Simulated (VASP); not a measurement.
# GaAs in VASP: a series of runs, part 2 of 2

VASP 6.6.1. The steps go on from the part before.

## Step 3: Single point, LDA

This run uses another cell than the first one.

Input file INCAR:

```
SYSTEM = GaAs
  PREC = Accurate
  ENCUT = 400
  EDIFF = 1E-6
  ISMEAR = 0
  SIGMA = 0.02
  LREAL = .False.
  LASPH = .True.
  NELM = 120
  ALGO = Normal
  ISIF = 2
  LWAVE = .False.
  LCHARG = .True.
  LDIPOL = .True.
  IDIPOL = 3
  DIPOL = 0.5 0.5 0.500
  LELF = .True.
  LVHAR = .True.
  LVACPOTAV = .True.
  NBANDS = 16
  GGA_COMPAT = .False.
  NELMDL = -8
```

Input file KPOINTS:

```
Automatic mesh
0
Gamma
  12 12 1
  0 0 0
```

Input file POSCAR:

```
GaAs
1.0
    4.0240000000      0.0000000000      0.0000000000
   -2.0120000000      3.4848862248      0.0000000000
    0.0000000000      0.0000000000     28.0000000000
Ga As
1 1
Direct
    0.3333333333      0.6666666667      0.5101964286
    0.6666666667      0.3333333333      0.4898035714
```

Potentials or basis: VASP PAW LDA potentials, release 64 (Ga_d, As).

Started as:

```
$ cat potpaw_LDA.64/Ga_d/POTCAR potpaw_LDA.64/As/POTCAR > POTCAR
$ mpirun -np 1 vasp_std > vasp.out
```

OUTCAR:

```text
SYSTEM = GaAs
   PREC = Accurate
   ENCUT = 400
   EDIFF = 1E-6
   ISMEAR = 0
   LREAL = .False.
   LASPH = .True.
   NELM = 120
   ISIF = 2
   NELMDL = -8

 ion  position               nearest neighbor table
   1  0.333  0.667  0.510-   2 2.39   2 2.39   2 2.39
   2  0.667  0.333  0.490-   1 2.39   1 2.39   1 2.39

  LATTYP: Found a hexagonal cell.
 ALAT       =     4.0240000000
 C/A-ratio  =     6.9582504970

  Lattice vectors:

 A1 = (   4.0240000000,   0.0000000000,   0.0000000000)
 A2 = (  -2.0120000000,   3.4848862248,   0.0000000000)
 A3 = (   0.0000000000,   0.0000000000,  28.0000000000)

Analysis of symmetry for initial positions (statically):
=====================================================================
 Subroutine PRICEL returns:
 Original cell was already a primitive cell.

 Routine SETGRP: Setting up the symmetry group for a
 hexagonal supercell.

 Subroutine GETGRP returns: Found  6 space group operations
 (whereof  6 operations were pure point group operations)
 out of a pool of 24 trial point group operations.

The static configuration has the point symmetry C_3v.

Analysis of symmetry for dynamics (positions and initial velocities):
=====================================================================
 Subroutine PRICEL returns:
 Original cell was already a primitive cell.

 Routine SETGRP: Setting up the symmetry group for a
 hexagonal supercell.

 Subroutine GETGRP returns: Found  6 space group operations
 (whereof  6 operations were pure point group operations)
 out of a pool of 24 trial point group operations.

The dynamic configuration has the point symmetry C_3v.

 Subroutine INISYM returns: Found  6 space group operations
 (whereof  6 operations are pure point group operations),
 and found     1 'primitive' translations

----------------------------------------------------------------------------------------

                                     Primitive cell

  volume of cell :     392.6491

  direct lattice vectors                    reciprocal lattice vectors
     4.024000000  0.000000000  0.000000000     0.248508946  0.143476707  0.000000000
    -2.012000000  3.484886225  0.000000000     0.000000000  0.286953414  0.000000000
     0.000000000  0.000000000 28.000000000     0.000000000  0.000000000  0.035714286

  length of vectors
     4.024000000  4.024000000 28.000000000     0.286953414  0.286953414  0.035714286

  position of ions in fractional coordinates (direct lattice)
     0.333333333  0.666666667  0.510196429
     0.666666667  0.333333333  0.489803571

  ion indices of the primitive-cell ions
   primitive index   ion index
                 1           1
                 2           2

----------------------------------------------------------------------------------------

 KPOINTS: Automatic mesh

Automatic generation of k-mesh.
 Grid dimensions read from file:
 generate k-points for:   12   12    1

 Generating k-lattice:

  Cartesian coordinates                     Fractional coordinates (reciprocal lattice)
     0.020709079  0.011956392  0.000000000     0.083333333 -0.000000000  0.000000000
     0.000000000  0.023912785  0.000000000     0.000000000  0.083333333  0.000000000
     0.000000000  0.000000000  0.035714286     0.000000000  0.000000000  1.000000000

  Length of vectors
     0.023912785  0.023912785  0.035714286

  Shift w.r.t. Gamma in fractional coordinates (k-lattice)
     0.000000000  0.000000000  0.000000000

 Subroutine IBZKPT returns following result:
 ===========================================

 Found     19 irreducible k-points:

 Following reciprocal coordinates:
            Coordinates               Weight
  0.000000  0.000000  0.000000      1.000000
  0.083333 -0.000000  0.000000      6.000000
  0.166667 -0.000000  0.000000      6.000000
  0.250000  0.000000  0.000000      6.000000
  0.333333  0.000000  0.000000      6.000000
  0.416667 -0.000000  0.000000      6.000000
[... 11 lines left out ...]
  0.333333  0.250000  0.000000     12.000000
  0.333333  0.333333  0.000000      2.000000
   k-points           NKPTS =     19   k-points in BZ     NKDIM =     19   number of bands    NBANDS=     16
   number of dos      NEDOS =    301   number of ions     NIONS =      2
   total plane-waves  NPLWV = 150528
   dimension x,y,z NGX =    28 NGY =   28 NGZ =  192
   dimension x,y,z NGXF=    56 NGYF=   56 NGZF=  384
   ions per type =               1   1
   NGX,Y,Z   is equivalent  to a cutoff of  11.57, 11.57, 11.40 a.u.
   NGXF,Y,Z  is equivalent  to a cutoff of  23.14, 23.14, 22.80 a.u.
 SYSTEM =  GaAs
   PREC   = accura    normal or accurate (medium, high low for compatibility)
   ISTART =      0    job   : 0-new  1-cont  2-samecut
   ICHARG =      2    charge: 1-file 2-atom 10-const
   ISPIN  =      1    spin polarized calculation?
   LNONCOLLINEAR =      F non collinear calculations
   LSORBIT =      F    spin-orbit coupling
   LASPH  =      T    aspherical Exc in radial PAW
   ENCUT  =  400.0 eV  29.40 Ry    5.42 a.u.   6.56  6.56 45.66*2*pi/ulx,y,z
   NELM   =    120;   NELMIN=  2; NELMDL= -8     # of ELM steps
   EDIFF  = 0.1E-05   stopping-criterion for ELM
   LREAL  =      F    real-space projection
   EDIFFG = 0.1E-04   stopping-criterion for IOM
   NSW    =      0    number of steps for IOM
   IBRION =     -1    ionic relax: 0-MD 1-quasi-New 2-CG
   NFREE  =      0    steps in history (QN), initial steepest desc. (CG)
   ISIF   =      2    stress and relaxation
   ISYM   =      2    0-nonsym 1-usesym 2-fastsym
   POTIM  = 0.5000    time-step for ionic-motion
   TEBEG  =    0.0;   TEEND  =   0.0 temperature during run
   PSTRESS=    0.0 pullay stress
   NELECT =      18.0000    total number of electrons
   NUPDOWN=      -1.0000    fix difference up-down
   EMIN   =  10.00;   EMAX   =-10.00  energy-range for DOS
   EFERMI =   0.00;   METHOD = LEGACY
   ISMEAR =     0;   SIGMA  =   0.02  broadening in eV -4-tet -1-fermi 0-gaus
   EFERMI_NEDOS =   21; number of points for ismear=-14 and -15
   IALGO  =     38    algorithm
   IMIX   =      4    mixing-type and parameters
     AMIX     =   0.40;   BMIX     =  1.00
     AMIX_MAG =   1.60;   BMIX_MAG =  1.00
  volume/ion in A,a.u.               =     196.32      1324.86
  Fermi-wavevector in a.u.,A,eV,Ry     =   0.585910  1.107209  4.670749  0.343290
  Thomas-Fermi vector in A             =   1.632185
   LORBIT       =      0    0 simple, 1 ext, 2 COOP (PROOUT), +10 PAW based schemes
   GGA     = CA    functional components
   LHFCALC =     F    Hartree Fock is set to
   AEXX    =    0.0000 exact exchange contribution
   IVDW    =     0    specifies the selected vdW correction
   LEPSILON=     F    determine dielectric tensor
   LRPA    =     F    only Hartree local field effects (RPA)
 non-spin polarized calculation
 Gauss-broadening in eV      SIGMA  =   0.02
  energy-cutoff  :      400.00
  volume of cell :      392.65
 maximum number of plane-waves:      7243
 NGX is ok and might be reduce to    28
   NGX = 13   NGY = 13   NGZ = 91

 dipolmoment           0.000000      0.000000      0.000003 electrons x Angstroem

 number of electron      18.0000016 magnetization

 dipolmoment           0.000000      0.000000     -0.054776 electrons x Angstroem

 Free energy of the ion-electron system (eV)
  ---------------------------------------------------
  ext. energy  EPLUGINS =         0.00000000
  ---------------------------------------------------
  free energy    TOTEN  =        -8.53440281 eV

  energy without entropy =       -8.53440281  energy(sigma->0) =       -8.53440281

 E-fermi :  -4.3305     XC(G=0):  -1.6358

 val. band max:       -4.4306332570   @ k =   0.3333   0.3333   0.0000
 cond. band min:      -3.4134051218   @ k =   0.0000   0.0000   0.0000
 fundamental gap:      1.0172281352
 Fermi energy:        -4.3304936044

 k-point     1 :       0.0000    0.0000    0.0000
  band No.  band energies     occupation
      1     -19.0449      2.00000
      2     -18.9493      2.00000
      3     -18.9493      2.00000
      4     -18.8931      2.00000
      5     -18.8931      2.00000
      6     -15.6495      2.00000
[... 8 lines left out ...]
     15       0.9644      0.00000
     16       1.3346      0.00000
[... 324 lines left out ...]
 k-point    19 :       0.3333    0.3333    0.0000
  band No.  band energies     occupation
      1     -19.0181      2.00000
      2     -18.9704      2.00000
      3     -18.9453      2.00000
      4     -18.9023      2.00000
      5     -18.8690      2.00000
      6     -13.9395      2.00000
[... 8 lines left out ...]
     15       3.5195      0.00000
     16       3.6420      0.00000

------------------------ aborting loop because EDIFF is reached ----------------------------------------

  FORCE on cell =-STRESS in cart. coord.  units (eV):
  Direction    XX          YY          ZZ          XY          YZ          ZX
  --------------------------------------------------------------------------------------
  -------------------------------------------------------------------------------------
  Total       -1.2545168     -1.2545168     -0.1586364      0.0000000     -0.0000000      0.0000000
  in kB       -5.1189686     -5.1189686     -0.6473046      0.0000000     -0.0000000      0.0000000
  external PRESSURE =      -3.6284140 kB  Pullay stress =       0.0000000 kB

 VOLUME and BASIS-vectors are now :
 -----------------------------------------------------------------------------
  energy-cutoff  :      400.00
  volume of cell :      392.65
      direct lattice vectors                 reciprocal lattice vectors
     4.024000000  0.000000000  0.000000000     0.248508946  0.143476707  0.000000000
    -2.012000000  3.484886225  0.000000000     0.000000000  0.286953414  0.000000000
     0.000000000  0.000000000 28.000000000     0.000000000  0.000000000  0.035714286

 POSITION                                       TOTAL-FORCE (eV/Angst)
 -----------------------------------------------------------------------------------
     -0.00000      2.32326     14.28550         0.000000      0.000000     -0.174174
      2.01200      1.16163     13.71450        -0.000000     -0.000000      0.174174
 -----------------------------------------------------------------------------------
    total drift:                                0.000001     -0.000001      0.001407

  FREE ENERGIE OF THE ION-ELECTRON SYSTEM (eV)
  ---------------------------------------------------
  free  energy   TOTEN  =        -8.5344028099 eV

  energy  without entropy=       -8.5344028099  energy(sigma->0) =       -8.53440281

 vacuum level on the upper side and lower side of the slab         0.650         1.358
```

OSZICAR:

```text
N       E                     dE             d eps       ncg     rms          rms(c)
DAV:   1     0.693363186617E+02    0.69336E+02   -0.63177E+03   760   0.653E+02
DAV:   2    -0.218298249616E+01   -0.71519E+02   -0.68952E+02   768   0.155E+02
DAV:   3    -0.859454043830E+01   -0.64116E+01   -0.63735E+01   744   0.483E+01
[... 17 lines left out ...]
DAV:  21    -0.853438714805E+01   -0.20695E-04   -0.11160E-06   624   0.415E-03    0.661E-04
DAV:  22    -0.853439582057E+01   -0.86725E-05   -0.25810E-07   528   0.186E-03    0.392E-04
DAV:  23    -0.853440047861E+01   -0.46580E-05   -0.14383E-07   576   0.118E-03    0.136E-04
DAV:  24    -0.853440260494E+01   -0.21263E-05   -0.33501E-08   568   0.799E-04    0.113E-04
DAV:  25    -0.853440280989E+01   -0.20494E-06   -0.41641E-09   656   0.496E-04
   1 F= -.85344028E+01 E0= -.85344028E+01  d E =-.202962E-14
```

stdout:

```text
POSCAR found type information on POSCAR GaAs
 POSCAR found :  2 types and       2 ions
 scaLAPACK will be used
 LDA part: xc-table for (Slater(with rela. corr.)+CA(PZ))
 , standard interpolation
 POSCAR, INCAR and KPOINTS ok, starting setup
 FFT: planning ... GRIDC
 FFT: planning ... GRID_SOFT
 FFT: planning ... GRID
 WAVECAR not read
 entering main loop
 -----------------------------------------------------------------------------
|                                                                             |
|           W    W    AA    RRRRR   N    N  II  N    N   GGGG   !!!           |
|           W    W   A  A   R    R  NN   N  II  NN   N  G    G  !!!           |
|           W    W  A    A  R    R  N N  N  II  N N  N  G       !!!           |
|           W WW W  AAAAAA  RRRRR   N  N N  II  N  N N  G  GGG   !            |
|           WW  WW  A    A  R   R   N   NN  II  N   NN  G    G                |
|           W    W  A    A  R    R  N    N  II  N    N   GGGG   !!!           |
|                                                                             |
|     Did not find any points to average over, which means that no vacuum     |
|     field-free region was found. Please increase the size of  your cell     |
|     in the dimension of the dipole correction to obtain accurate            |
|     workfunction values.                                                    |
|                                                                             |
 -----------------------------------------------------------------------------
```

Run time: 3.1 min. Hardware: 1 thread of Intel Xeon 8481C, shared host; peak memory 0.34 GiB.

What came out:

- Free energy: -8.5344 eV
- Largest force: 0.174 eV/Å
- Band gap on the k mesh: 1.02 eV (least direct gap 1.17 eV)

Forces in eV/Å, atoms in the order of the input:
```
Ga   0.000  0.000 -0.174
As   0.000  0.000  0.174
```

## Step 4: Single point, LDA

This run uses another cell than the first one.

Input file INCAR:

```
SYSTEM = GaAs
PREC = Accurate ; ENCUT = 400
EDIFF = 1E-6 ; ISMEAR = 0
SIGMA = 0.02 ; LREAL = .False.
LASPH = .True. ; NELM = 120
ALGO = Normal ; ISIF = 2
LWAVE = .False. ; LCHARG = .True.
LDIPOL = .True. ; IDIPOL = 3
DIPOL = 0.5 0.5 0.500 ; GGA = CA
LELF = .True. ; LVHAR = .True.
LVACPOTAV = .True. ; NBANDS = 16
GGA_COMPAT = .False. ; NELMDL = -8
```

Input file KPOINTS:

```
regular mesh
0
Gamma
  12 12 1
  0 0 0
```

Input file POSCAR:

```
GaAs
1.0
    4.1510000000      0.0000000000      0.0000000000
   -2.0755000000      3.5948714511      0.0000000000
    0.0000000000      0.0000000000     28.0000000000
Ga As
1 1
Direct
    0.3333333333      0.6666666667      0.5127500000
    0.6666666667      0.3333333333      0.4872500000
```

Started as:

```
$ cat potpaw_LDA.64/Ga_d/POTCAR potpaw_LDA.64/As/POTCAR > POTCAR
$ mpirun -np 1 vasp_std > vasp.out
```

Wall time 3 min (1 thread of Intel Xeon (Emerald Rapids), shared host); peak memory 0.35 GiB.

The run converged. Its results:

| Item | Value |
| --- | --- |
| Free energy | -8.3301 eV |
| Largest force | 0.775 eV/Å |
| Band gap on the k mesh | 0.86 eV |

Forces on the atoms (eV/Å):
```
Ga   0.000  0.000 -0.775
As   0.000  0.000  0.775
```

Levels at points of the mesh, in eV from the valence-band top:
```tsv
k point	band 6	band 7	band 8	band 9	band 10	band 11	band 12	band 13
(0.00, 0.00, 0.00)	-10.71	-2.68	0.00	0.00	0.86	3.15	4.87	4.87
(0.50, 0.00, 0.00)	-9.51	-5.56	-1.24	-0.57	1.46	2.66	6.03	7.07
```

## Step 5: Single point, LDA

This run uses another cell than the first one.

Input file INCAR:

```
SYSTEM = GaAs
PREC     = Accurate       ! precision mode
ENCUT    = 400            ! plane-wave cutoff, eV
EDIFF    = 1E-6           ! SCF threshold, eV
ISMEAR   = 0              ! smearing method
SIGMA    = 0.02           ! smearing width, eV
LREAL    = .False.        ! projectors in reciprocal space
LASPH    = .True.         ! aspherical terms in the spheres
NELM     = 120            ! most SCF steps
ALGO     = Normal         ! electronic algorithm
ISIF     = 2              ! what is computed and relaxed
LWAVE    = .False.        ! write WAVECAR
LCHARG   = .False.        ! write CHGCAR
LDIPOL   = .True.       
IDIPOL   = 3            
DIPOL    = 0.5 0.5 0.500
GGA      = CA             ! functional
NBANDS   = 16             ! bands
GGA_COMPAT= .False.      
NELMDL   = -8
```

Input file KPOINTS:

```
Automatic mesh
0
Gamma
  12 12 1
  0 0 0
```

Input file POSCAR:

```
GaAs
1.0
    3.8330000000      0.0000000000      0.0000000000
   -1.9165000000      3.3194753727      0.0000000000
    0.0000000000      0.0000000000     28.0000000000
Ga As
1 1
Direct
    0.3333333333      0.6666666667      0.5051071429
    0.6666666667      0.3333333333      0.4948928571
```

Started as:

```
$ cat potpaw_LDA.64/Ga_d/POTCAR potpaw_LDA.64/As/POTCAR > POTCAR
$ mpirun -np 1 vasp_std > vasp.out
```

Wall time 2 min (1 thread of Intel Xeon (Emerald Rapids), shared host); peak memory 0.33 GiB.

Results (log left out):

```
Free energy            : -8.3643 eV
Largest force          : 0.471 eV/Å
Band gap on the k mesh : 1.59 eV (least direct gap 2.02 eV)
```

Forces in eV/Å, atoms in the order of the input:
```
Ga   0.000  0.000  0.471
As   0.000  0.000 -0.471
```

Levels at points of the mesh, in eV from the valence-band top:
```tsv
k point	band 5	band 6	band 7	band 8	band 9	band 10	band 11	band 12	band 13	band 14
(0.00, 0.00, 0.00)	-14.83	-12.11	-2.66	-0.43	-0.43	1.59	3.87	5.07	5.07	5.12
(0.50, 0.00, 0.00)	-14.83	-10.34	-6.86	-2.22	-0.53	2.03	2.38	6.91	7.39	8.10
```

## Step 6: Single point, LDA

This run uses another cell than the first one.

Input file INCAR:

```
SYSTEM = GaAs
PREC = Accurate ; ENCUT = 400
EDIFF = 1E-6 ; ISMEAR = 0
SIGMA = 0.02 ; LREAL = .False.
LASPH = .True. ; NELM = 120
ALGO = Normal ; ISIF = 2
LWAVE = .False. ; LCHARG = .False.
LDIPOL = .True. ; IDIPOL = 3
DIPOL = 0.5 0.5 0.500 ; NBANDS = 16
GGA_COMPAT = .False. ; NELMDL = -8
```

Input file KPOINTS:

```
regular mesh
0
Gamma
  12 12 1
  0 0 0
```

Input file POSCAR:

```
GaAs
1.0
    3.9600000000      0.0000000000      0.0000000000
   -1.9800000000      3.4294605990      0.0000000000
    0.0000000000      0.0000000000     28.0000000000
Ga As
1 1
Direct
    0.3333333333      0.6666666667      0.5101964286
    0.6666666667      0.3333333333      0.4898035714
```

Potentials or basis: VASP PAW LDA potentials, release 64 (Ga_d, As).

Started as:

```
$ cat potpaw_LDA.64/Ga_d/POTCAR potpaw_LDA.64/As/POTCAR > POTCAR
$ mpirun -np 1 vasp_std > vasp.out
```

Wall time 2 min (1 thread of Intel Xeon (Emerald Rapids), shared host); peak memory 0.33 GiB.

It converged, with:

```yaml
Free_energy: -8.5559 eV
Largest_force: 0.085 eV/Å
Band_gap_on_the_k_mesh: 1.34 eV (least direct gap 1.41 eV)
```

Forces in eV/Å, atoms in the order of the input:
```
Ga   0.000  0.000 -0.085
As   0.000  0.000  0.085
```

Levels at points of the mesh, in eV from the valence-band top:
```csv
k point,band 7,band 8,band 9,band 10,band 11,band 12
"(0.00, 0.00, 0.00)",-2.59,-0.06,-0.06,1.34,3.45,5.11
"(0.50, 0.00, 0.00)",-6.11,-1.59,-0.54,1.76,2.65,6.45
```

## Step 7: The runs side by side

```csv
cell,gap on the mesh (eV),largest force (eV/Å)
"a = 3.706, b = 3.706, c = 28.000 Å, angles 90.0, 90.0, 120.0°, 2 atoms, atomic positions A",none,1.28
"a = 4.024, b = 4.024, c = 28.000 Å, angles 90.0, 90.0, 120.0°, 2 atoms, atomic positions B",1.02,0.17
"a = 4.151, b = 4.151, c = 28.000 Å, angles 90.0, 90.0, 120.0°, 2 atoms, atomic positions C",0.86,0.78
"a = 3.833, b = 3.833, c = 28.000 Å, angles 90.0, 90.0, 120.0°, 2 atoms, atomic positions D",1.59,0.47
"a = 3.960, b = 3.960, c = 28.000 Å, angles 90.0, 90.0, 120.0°, 2 atoms, atomic positions B",1.34,0.08
```

Alike in all rows: task single point; level LDA; potentials or basis VASP PAW LDA potentials, release 64 (Ga_d, As); no spin polarisation; k mesh 12 × 12 × 1; cutoff (eV) 400; smearing gaussian 0.02 eV.

Total energies depend on the potentials used, so only differences within one code and one set of settings carry meaning.

The gap in the log of VASP goes by the Fermi energy; the results here count the filled bands.